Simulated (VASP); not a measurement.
# H3C8 in VASP: a series of runs

Runs on H3C8. Level: PBE. Tasks: single point.

Program: VASP 6.6.1. These are calculated values, not measurements. Logs are shortened: lines on timing, memory, paths and dates and some standing lists are left out, and cuts for length are marked.

### 1 The cell of the first run

The cell holds a slab with vacuum, 22 atoms: a = 5.049 Å, b = 5.049 Å, c = 16.776 Å, α = 90.00°, β = 90.00°, γ = 60.00°.

### 2 Single point, PBE

Contents of INCAR:

```
PREC = Accurate
ENCUT = 520
EDIFF = 1E-6
ISMEAR = -1
SIGMA = 0.05
LREAL = F
LASPH = T
NELM = 120
ALGO = Normal
ISIF = 2
LWAVE = F
LCHARG = F
GGA = PE
NBANDS = 52
GGA_COMPAT = F
NELMDL = -8
```

Contents of KPOINTS:

```
Automatic mesh
0
Gamma
  2 2 1
```

Contents of POSCAR:

```
H3C8
1.0
    5.0487420000      0.0000000000      0.0000000000
    2.5243710000      4.3723390000      0.0000000000
    0.0000000000      0.0000000000     16.7764260000
H C
6 16
Direct
    0.1666721879      0.1666613682      0.0596074516
    0.6666779319      0.1666613682      0.0596074516
    0.1666715721      0.6666683439      0.0596074516
    0.6666575092      0.6666683439      0.0596074516
    0.0222389426      0.4973996756      0.3508613813
    0.5125108018      0.4632303213      0.3414016788
    0.1666721879      0.1666613682      0.1251756483
    0.6666779319      0.1666613682      0.1251756483
    0.1666715721      0.6666683439      0.1251756483
    0.6666575092      0.6666683439      0.1251756483
   -0.1666613682      0.3333227364      0.1558913680
    0.3333443758      0.3333227364      0.1558913680
   -0.1666619840      0.8333297121      0.1558913680
    0.3333437600      0.8333297121      0.1558913680
   -0.1737958171      0.3440263895      0.2510487037
    0.3414910869      0.3354497444      0.2507327842
   -0.1543815205      0.8266742355      0.2567650583
    0.3388919980      0.8312255751      0.2548278161
    0.0081341168      0.0073416082      0.2691097615
    0.5121232504      0.0013951343      0.2709397103
    0.0087304504      0.5040551522      0.2863124720
    0.4938086714      0.5060220628      0.2788019331
```

Potentials or basis: VASP PAW PBE potentials, release 64 (H, C).

The run is started by

```console
> cat potpaw_PBE.64/H/POTCAR potpaw_PBE.64/C/POTCAR > POTCAR
> mpirun -np 1 vasp_std > vasp.out
```

OUTCAR:

```text
PREC = Accurate
   ENCUT = 520
   EDIFF = 1E-6
   ISMEAR = -1
   LREAL = F
   LASPH = T
   NELM = 120
   ISIF = 2
   GGA = PE
   NELMDL = -8

 ion  position               nearest neighbor table
   1  0.167  0.167  0.060-   7 1.10
   2  0.667  0.167  0.060-   8 1.10
   3  0.167  0.667  0.060-   9 1.10
   4  0.667  0.667  0.060-  10 1.10
   5  0.022  0.497  0.351-  21 1.08
   6  0.513  0.463  0.341-  22 1.07
   7  0.167  0.167  0.125-   1 1.10  14 1.55  11 1.55  12 1.55
   8  0.667  0.167  0.125-   2 1.10  11 1.55  13 1.55  12 1.55
   9  0.167  0.667  0.125-   3 1.10  13 1.55  14 1.55  12 1.55
  10  0.667  0.667  0.125-   4 1.10  14 1.55  13 1.55  11 1.55
  11  0.833  0.333  0.156-   8 1.55   7 1.55  10 1.55  15 1.60
  12  0.333  0.333  0.156-   8 1.55   7 1.55   9 1.55  16 1.59
  13  0.833  0.833  0.156-   8 1.55   9 1.55  10 1.55  17 1.69
  14  0.333  0.833  0.156-  10 1.55   7 1.55   9 1.55  18 1.66
  15  0.826  0.344  0.251-  19 1.50  22 1.53  11 1.60  21 1.61
  16  0.341  0.335  0.251-  22 1.49  20 1.50  21 1.57  12 1.59
  17  0.846  0.827  0.257-  20 1.48  21 1.50  19 1.52  13 1.69
  18  0.339  0.831  0.255-  19 1.47  22 1.48  20 1.53  14 1.66
  19  0.008  0.007  0.269-  18 1.47  15 1.50  17 1.52
  20  0.512  0.001  0.271-  17 1.48  16 1.50  18 1.53
  21  0.009  0.504  0.286-   5 1.08  17 1.50  16 1.57  15 1.61
  22  0.494  0.506  0.279-   6 1.07  18 1.48  16 1.49  15 1.53

  LATTYP: Found a hexagonal cell.
 ALAT       =     5.0487421480
 C/A-ratio  =     3.3228922192

  Lattice vectors:

 A1 = (  -2.5243710000,  -4.3723390000,   0.0000000000)
 A2 = (   5.0487420000,   0.0000000000,   0.0000000000)
 A3 = (   0.0000000000,   0.0000000000,  16.7764260000)

Analysis of symmetry for initial positions (statically):
=====================================================================
 Subroutine PRICEL returns:
 Original cell was already a primitive cell.

 Routine SETGRP: Setting up the symmetry group for a
 hexagonal supercell.

 Subroutine GETGRP returns: Found  1 space group operations
 (whereof  1 operations were pure point group operations)
 out of a pool of 24 trial point group operations.

The static configuration has the point symmetry C_1 .

Analysis of symmetry for dynamics (positions and initial velocities):
=====================================================================
 Subroutine PRICEL returns:
 Original cell was already a primitive cell.

 Routine SETGRP: Setting up the symmetry group for a
 hexagonal supercell.

 Subroutine GETGRP returns: Found  1 space group operations
 (whereof  1 operations were pure point group operations)
 out of a pool of 24 trial point group operations.

The dynamic configuration has the point symmetry C_1 .

 Subroutine INISYM returns: Found  1 space group operations
 (whereof  1 operations are pure point group operations),
 and found     1 'primitive' translations

----------------------------------------------------------------------------------------

                                     Primitive cell

  volume of cell :     370.3364

  direct lattice vectors                    reciprocal lattice vectors
     5.048742000  0.000000000  0.000000000     0.198069143 -0.114355268  0.000000000
     2.524371000  4.372339000  0.000000000     0.000000000  0.228710537  0.000000000
     0.000000000  0.000000000 16.776426000     0.000000000  0.000000000  0.059607452

  length of vectors
     5.048742000  5.048742148 16.776426000     0.228710544  0.228710537  0.059607452

  position of ions in fractional coordinates (direct lattice)
     0.166672188  0.166661368  0.059607452
     0.666677932  0.166661368  0.059607452
     0.166671572  0.666668344  0.059607452
     0.666657509  0.666668344  0.059607452
     0.022238943  0.497399676  0.350861381
     0.512510802  0.463230321  0.341401679
[... 14 lines left out ...]
     0.008730450  0.504055152  0.286312472
     0.493808671  0.506022063  0.278801933

  ion indices of the primitive-cell ions
   primitive index   ion index
                 1           1
                 2           2
                 3           3
                 4           4
                 5           5
                 6           6
[... 14 lines left out ...]
                21          21
                22          22

----------------------------------------------------------------------------------------

 KPOINTS: Automatic mesh

Automatic generation of k-mesh.
 Grid dimensions read from file:
 generate k-points for:    2    2    1

 Generating k-lattice:

  Cartesian coordinates                     Fractional coordinates (reciprocal lattice)
     0.099034571 -0.057177634  0.000000000     0.500000000  0.000000000  0.000000000
     0.000000000  0.114355268  0.000000000     0.000000000  0.500000000  0.000000000
     0.000000000  0.000000000  0.059607452     0.000000000  0.000000000  1.000000000

  Length of vectors
     0.114355272  0.114355268  0.059607452

  Shift w.r.t. Gamma in fractional coordinates (k-lattice)
     0.000000000  0.000000000  0.000000000

 Subroutine IBZKPT returns following result:
 ===========================================

 Found      4 irreducible k-points:

 Following reciprocal coordinates:
            Coordinates               Weight
  0.000000  0.000000  0.000000      1.000000
  0.500000  0.000000  0.000000      1.000000
  0.500000  0.500000  0.000000      1.000000
  0.000000  0.500000  0.000000      1.000000
   k-points           NKPTS =      4   k-points in BZ     NKDIM =      4   number of bands    NBANDS=     52
   number of dos      NEDOS =    301   number of ions     NIONS =     22
   total plane-waves  NPLWV = 201600
   dimension x,y,z NGX =    40 NGY =   40 NGZ =  126
   dimension x,y,z NGXF=    80 NGYF=   80 NGZF=  252
   ions per type =               6  16
   NGX,Y,Z   is equivalent  to a cutoff of  13.17, 13.17, 12.49 a.u.
   NGXF,Y,Z  is equivalent  to a cutoff of  26.34, 26.34, 24.97 a.u.
 SYSTEM =  unknown system
   PREC   = accura    normal or accurate (medium, high low for compatibility)
   ISTART =      0    job   : 0-new  1-cont  2-samecut
   ICHARG =      2    charge: 1-file 2-atom 10-const
   ISPIN  =      1    spin polarized calculation?
   LNONCOLLINEAR =      F non collinear calculations
   LSORBIT =      F    spin-orbit coupling
   LASPH  =      T    aspherical Exc in radial PAW
   ENCUT  =  520.0 eV  38.22 Ry    6.18 a.u.   9.39  9.39 31.19*2*pi/ulx,y,z
   NELM   =    120;   NELMIN=  2; NELMDL= -8     # of ELM steps
   EDIFF  = 0.1E-05   stopping-criterion for ELM
   LREAL  =      F    real-space projection
   EDIFFG = 0.1E-04   stopping-criterion for IOM
   NSW    =      0    number of steps for IOM
   IBRION =     -1    ionic relax: 0-MD 1-quasi-New 2-CG
   NFREE  =      0    steps in history (QN), initial steepest desc. (CG)
   ISIF   =      2    stress and relaxation
   ISYM   =      2    0-nonsym 1-usesym 2-fastsym
   POTIM  = 0.5000    time-step for ionic-motion
   TEBEG  =    0.0;   TEEND  =   0.0 temperature during run
   PSTRESS=    0.0 pullay stress
   NELECT =      70.0000    total number of electrons
   NUPDOWN=      -1.0000    fix difference up-down
   EMIN   =  10.00;   EMAX   =-10.00  energy-range for DOS
   EFERMI =   0.00;   METHOD = LEGACY
   ISMEAR =    -1;   SIGMA  =   0.05  broadening in eV -4-tet -1-fermi 0-gaus
   EFERMI_NEDOS =   21; number of points for ismear=-14 and -15
   IALGO  =     38    algorithm
   IMIX   =      4    mixing-type and parameters
     AMIX     =   0.40;   BMIX     =  1.00
     AMIX_MAG =   1.60;   BMIX_MAG =  1.00
  volume/ion in A,a.u.               =      16.83       113.60
  Fermi-wavevector in a.u.,A,eV,Ry     =   0.939526  1.775446 12.009980  0.882709
  Thomas-Fermi vector in A             =   2.066847
   LORBIT       =      0    0 simple, 1 ext, 2 COOP (PROOUT), +10 PAW based schemes
   GGA     = PE    functional components
   LHFCALC =     F    Hartree Fock is set to
   AEXX    =    0.0000 exact exchange contribution
   IVDW    =     0    specifies the selected vdW correction
   LEPSILON=     F    determine dielectric tensor
   LRPA    =     F    only Hartree local field effects (RPA)
 non-spin polarized calculation
  energy-cutoff  :      520.00
  volume of cell :      370.34
 maximum number of plane-waves:      9970
 NGX is ok and might be reduce to    40

 number of electron      70.0000001 magnetization

 Free energy of the ion-electron system (eV)
  ---------------------------------------------------
  ext. energy  EPLUGINS =         0.00000000
  ---------------------------------------------------
  free energy    TOTEN  =      -162.58873660 eV

  energy without entropy =     -162.52450039  energy(sigma->0) =     -162.55661849

 E-fermi :   0.5084     XC(G=0):  -4.8822

 val. band max:        0.3883148466   @ k =   0.0000   0.0000   0.0000
 cond. band min:       0.5249605272   @ k =   0.5000   0.5000   0.0000
 fundamental gap:      0.1366456806
 Fermi energy:         0.5083899066

 k-point     1 :       0.0000    0.0000    0.0000
  band No.  band energies     occupation
      1     -20.5892      2.00000
      2     -18.0417      2.00000
      3     -15.4233      2.00000
      4     -15.3744      2.00000
      5     -15.2779      2.00000
      6     -14.4767      2.00000
[... 39 lines left out ...]
     46       5.6368      0.00000
     47       6.4701      0.00000

 k-point     2 :       0.5000    0.0000    0.0000
  band No.  band energies     occupation
      1     -19.1688      2.00000
      2     -19.0099      2.00000
      3     -16.7397      2.00000
      4     -16.5662      2.00000
      5     -16.2334      2.00000
      6     -16.1224      2.00000
[... 39 lines left out ...]
     46       6.3732      0.00000
     47       6.6234      0.00000

 k-point     3 :       0.5000    0.5000    0.0000
  band No.  band energies     occupation
      1     -19.2036      2.00000
      2     -18.9749      2.00000
      3     -16.7572      2.00000
      4     -16.5346      2.00000
      5     -16.2278      2.00000
      6     -16.1179      2.00000
[... 39 lines left out ...]
     46       6.3682      0.00000
     47       6.6076      0.00000

 k-point     4 :       0.0000    0.5000    0.0000
  band No.  band energies     occupation
      1     -19.1253      2.00000
      2     -19.0664      2.00000
      3     -16.8289      2.00000
      4     -16.4129      2.00000
      5     -16.2230      2.00000
      6     -16.1647      2.00000
[... 39 lines left out ...]
     46       6.4958      0.00000
     47       6.7371      0.00000
 [bands above 47 left out]

------------------------ aborting loop because EDIFF is reached ----------------------------------------

  FORCE on cell =-STRESS in cart. coord.  units (eV):
  Direction    XX          YY          ZZ          XY          YZ          ZX
  --------------------------------------------------------------------------------------
  -------------------------------------------------------------------------------------
  Total        1.1938098      1.1040800     -2.0350644     -0.4625900     -1.9244122     -2.1506123
  in kB        5.1647496      4.7765540     -8.8042485     -2.0012914     -8.3255364     -9.3041405
  external PRESSURE =       0.3790184 kB  Pullay stress =       0.0000000 kB

 VOLUME and BASIS-vectors are now :
 -----------------------------------------------------------------------------
  energy-cutoff  :      520.00
  volume of cell :      370.34
      direct lattice vectors                 reciprocal lattice vectors
     5.048742000  0.000000000  0.000000000     0.198069143 -0.114355268  0.000000000
     2.524371000  4.372339000  0.000000000     0.000000000  0.228710537  0.000000000
     0.000000000  0.000000000 16.776426000     0.000000000  0.000000000  0.059607452

 POSITION                                       TOTAL-FORCE (eV/Angst)
 -----------------------------------------------------------------------------------
      1.26220      0.72870      1.00000         0.002196     -0.016992     -0.198449
      3.78660      0.72870      1.00000         0.026727     -0.034141     -0.179058
      2.52440      2.91490      1.00000         0.022638      0.034443     -0.389430
      5.04870      2.91490      1.00000         0.027548      0.049804     -0.404900
      1.36790      2.17480      5.88620        -0.241373     -0.131675      0.421204
      3.75690      2.02540      5.72750         0.077684      0.590314      1.443648
[... 14 lines left out ...]
      1.31650      2.20390      4.80330        -0.731421     -1.340378     -2.397643
      3.77050      2.21250      4.67730         1.281611     -1.660894      0.061652
 -----------------------------------------------------------------------------------
    total drift:                               -0.000073     -0.000000      0.000262

  FREE ENERGIE OF THE ION-ELECTRON SYSTEM (eV)
  ---------------------------------------------------
  free  energy   TOTEN  =      -162.5887365953 eV

  energy  without entropy=     -162.5245003874  energy(sigma->0) =     -162.55661849
```

It took 5 min on 1 thread of Intel Xeon 8481C, shared host; peak memory 0.48 GiB.

Results:

```yaml
Free_energy: -162.5887 eV
Largest_force: 2.843 eV/Å
Band_gap_on_the_k_mesh: zero (bands 35 and 36 overlap by 0.16 eV)
```

Forces on the atoms (eV/Å):
```
H    0.002 -0.017 -0.198
H    0.027 -0.034 -0.179
H    0.023  0.034 -0.389
H    0.028  0.050 -0.405
H   -0.241 -0.132  0.421
H    0.078  0.590  1.444
C    0.021 -0.027  1.886
C   -0.017 -0.046  2.003
C    0.020 -0.021  1.468
C   -0.006 -0.018  1.441
C    0.354  0.837 -0.830
C   -0.110  0.516 -0.830
C    0.248 -0.437 -1.211
C    0.150 -0.165 -1.482
C    1.721 -1.329  0.006
C   -1.594 -0.795 -0.647
C    0.513  2.652 -0.693
C    0.859  2.529 -0.867
C   -1.657 -0.551  0.768
C   -0.967 -0.637  0.631
C   -0.731 -1.340 -2.398
C    1.282 -1.661  0.062
```

Levels at points of the mesh, in eV from the Fermi level:
| k point | band 31 | band 32 | band 33 | band 34 | band 35 | band 36 | band 37 | band 38 |
| --- | --- | --- | --- | --- | --- | --- | --- | --- |
| (0.00, 0.00, 0.00) | -3.22 | -2.79 | -1.84 | -1.64 | -0.46 | -0.12 | 1.80 | 2.56 |
| (0.50, 0.00, 0.00) | -4.17 | -3.89 | -3.53 | -3.34 | 0.04 | 0.08 | 3.11 | 3.13 |
| (0.50, 0.50, 0.00) | -4.21 | -3.89 | -3.58 | -3.45 | 0.02 | 0.07 | 3.11 | 3.13 |
| (0.00, 0.50, 0.00) | -4.52 | -3.59 | -3.49 | -3.24 | -0.26 | 0.39 | 3.10 | 3.15 |

Caveat: the k points lie up to 0.72 Å⁻¹ apart; the atoms stand as in a frame of molecular dynamics; there is no dipole correction, which matters where the two faces differ.

### 3 Single point, PBE

Contents of INCAR:

```
  ALGO = Normal
  EDIFF = 1E-6
  ENCUT = 520
  GGA = PE
  GGA_COMPAT = F
  ISIF = 2
  ISMEAR = -1
  LASPH = T
  LCHARG = T
  LELF = T
  LREAL = F
  LVHAR = T
  LWAVE = F
  NBANDS = 52
  NELM = 120
  NELMDL = -8
  PREC = Accurate
  SIGMA = 0.05
```

Contents of KPOINTS:

```
k-points
0
Gamma
  2 2 1
```

Contents of POSCAR:

```
H3C8
1.0
    5.0487420000      0.0000000000      0.0000000000
    2.5243710000      4.3723390000      0.0000000000
    0.0000000000      0.0000000000     16.7764260000
H C
6 16
Direct
    0.1666721879      0.1666613682      0.0596074516
    0.6666779319      0.1666613682      0.0596074516
    0.1666715721      0.6666683439      0.0596074516
    0.6666575092      0.6666683439      0.0596074516
    0.0408169519      0.4688794716      0.3450556155
    0.4717579620      0.4944264386      0.3458126302
    0.1666721879      0.1666613682      0.1251756483
    0.6666779319      0.1666613682      0.1251756483
    0.1666715721      0.6666683439      0.1251756483
    0.6666575092      0.6666683439      0.1251756483
   -0.1666613682      0.3333227364      0.1558913680
    0.3333443758      0.3333227364      0.1558913680
   -0.1666619840      0.8333297121      0.1558913680
    0.3333437600      0.8333297121      0.1558913680
   -0.1587853267      0.3319504732      0.2518057183
    0.3262626929      0.3331855101      0.2453502313
   -0.1571381857      0.8279092724      0.2531290038
    0.3351302085      0.8353423648      0.2542198201
   -0.0062431810      0.0046428239      0.2678460835
    0.5080009491      0.0018754264      0.2726087189
    0.0162232268      0.4946551491      0.2777945672
    0.4957473448      0.5042838627      0.2763878314
```

Potentials or basis: VASP PAW PBE potentials, release 64 (H, C).

The run is started by

```console
> cat potpaw_PBE.64/H/POTCAR potpaw_PBE.64/C/POTCAR > POTCAR
> mpirun -np 1 vasp_std > vasp.out
```

Wall time 6 min (1 thread of Intel Xeon 8481C, shared host); peak memory 0.48 GiB.

It converged, with:

```yaml
Free_energy: -162.6300 eV
Largest_force: 3.672 eV/Å
Band_gap_on_the_k_mesh: zero (bands 35 and 36 overlap by 0.14 eV)
```

Forces on the atoms (eV/Å):
```
H   -0.023 -0.023 -0.207
H    0.018 -0.018 -0.171
H    0.045  0.026 -0.323
H   -0.017  0.016 -0.375
H   -0.126  0.434 -0.813
H    0.613 -0.022 -1.609
C   -0.067 -0.075  1.290
C    0.033 -0.024  1.737
C   -0.027  0.025  1.247
C    0.036 -0.039  1.585
C    0.267  0.244 -1.178
C   -0.289  0.155 -2.210
C    0.143 -0.314 -1.641
C    0.026  0.329 -1.455
C   -1.516  0.729 -1.020
C    3.386 -1.006  1.002
C   -1.048  1.490 -0.528
C    0.127  1.189 -0.565
C    2.020 -1.143  0.761
C   -1.391 -0.463 -0.186
C   -1.919 -0.227  1.949
C   -0.292 -1.286  2.709
```

Levels at points of the mesh, in eV from the Fermi level:
```csv
k point,band 32,band 33,band 34,band 35,band 36,band 37
"(0.00, 0.00, 0.00)",-2.86,-1.68,-1.53,-0.38,-0.12,1.92
"(0.50, 0.00, 0.00)",-3.57,-3.53,-3.12,0.02,0.10,3.23
"(0.50, 0.50, 0.00)",-3.64,-3.39,-3.35,0.00,0.11,3.24
"(0.00, 0.50, 0.00)",-3.47,-3.33,-3.08,-0.25,0.36,3.24
```

Caveat: the k points lie up to 0.72 Å⁻¹ apart; the atoms stand as in a frame of molecular dynamics; there is no dipole correction, which matters where the two faces differ.

The gap in the log of VASP goes by the Fermi energy; the results here count the filled bands.